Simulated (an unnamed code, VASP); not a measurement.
# Two plane-wave programs on Bi2Te

Contents of POSCAR:

```
Bi2Te
1.0
    5.2725254585      0.0000000000      0.0000000000
    0.0000000000      5.2725254585      0.0000000000
    0.0000000000      0.0000000000      7.5904074688
Bi Te
4 2
Direct
    0.0000000000      0.5000000000      0.2030000000
    0.0000000000      0.5000000000      0.7030000000
    0.5000000000      0.0000000000      0.2970000000
    0.5000000000      0.0000000000      0.7970000000
    0.0000000000      0.0000000000      0.0000000000
    0.5000000000      0.5000000000      0.5000000000
```

INCAR.step1

```
PREC = Accurate
ENCUT = 550
ISMEAR = 0
SIGMA = 0.1
LREAL = False
LASPH = True
NELM = 120
NBANDS = 45
GGA = PE
ALGO = Normal
EDIFF = 1E-5
LWAVE = True
LCHARG = False
GGA_COMPAT = False
```

File INCAR.step2:

```
PREC = Accurate
ENCUT = 550
EDIFF = 1E-6
ISMEAR = 0
SIGMA = 0.1
LREAL = False
LASPH = True
NELM = 120
ALGO = Normal
ISIF = 2
LWAVE = False
LCHARG = True
METAGGA = R2SCAN
LMIXTAU = True
LELF = True
LVHAR = True
NBANDS = 45
ISTART = 1
GGA_COMPAT = False
```

KPOINTS

```
regular mesh
0
Gamma
  4 4 4
```

Input for the unnamed code:

```yaml
crystal:
  lattice:
    - [5.2725254585, 0.0, 0.0]
    - [0.0, 5.2725254585, 0.0]
    - [0.0, 0.0, 7.5904074688]
  atoms:
    - { symbol: Bi, position: [0.0, 0.5, 0.203] }
    - { symbol: Bi, position: [0.0, 0.5, 0.703] }
    - { symbol: Bi, position: [0.5, 0.0, 0.297] }
    - { symbol: Bi, position: [0.5, 0.0, 0.797] }
    - { symbol: Te, position: [0.0, 0.0, 0.0] }
    - { symbol: Te, position: [0.5, 0.5, 0.5] }
basis:
  ecutwfc: 500
kpoints:
  mp_grid: { grid: [4, 4, 4] }
hamiltonian:
  xc: r2scan
scf:
  occupations: { method: gaussian, width: 0.1 }
  lower_state_search: "off"
output:
  forces: true
  stress: true
  eigenvalues: true
```

Alike in both runs: task single point; functional r2SCAN; k mesh 4 × 4 × 4; occupations gaussian, width 0.1 eV; no spin polarisation.

|  | VASP | unnamed code |
| --- | --- | --- |
| version | VASP 6.6.1 | unnamed code |
| potentials or method | VASP PAW PBE potentials, release 64 (Bi_d, Te) | scalar-relativistic, plane waves, PAW |
| plane-wave cutoff (eV) | 550 | 500 |
| valence electrons in the cell | 72 | 92 |

```csv
,VASP,unnamed code,unnamed code less VASP
gap on the k mesh at the Fermi level (eV),none,none,-
pressure (GPa),1.7,1.7,+0.02
"traceless stress, the component that is largest in VASP (GPa)",0.16,0.17,+0.003
rms of the force components (eV/Å),0.098,0.098,-0.0007
```

VASP's potentials were made for PBE, not for r2SCAN. Atom by atom the forces differ by 0.001 eV/Å (rms over components). A gap of «none» marks a metal or a gap that the smearing closes. VASP's potentials hold 72 valence electrons a cell and the unnamed code's 92, so a difference there can come from the potentials and not from the codes.

Neither program's run includes spin-orbit coupling.

Run times:

|  | unnamed code | VASP |
| --- | --- | --- |
| wall time | 17 s | not given |
| run on | 1 thread | 1 core |
| processor | Intel Xeon 6975P-C (Granite Rapids) | virtual AMD Turin |
| launch command | `dft run input.yaml --threads 1 --pin off --max-ram 3072MiB --backend cpu --events-out ev --progress --plain --runs-dir out` | `mpirun -np 1 vasp_std > vasp.out` |

Each run was timed once on a shared host, so it is rough. A time includes anything else that the run computed. The unnamed code was a development build.
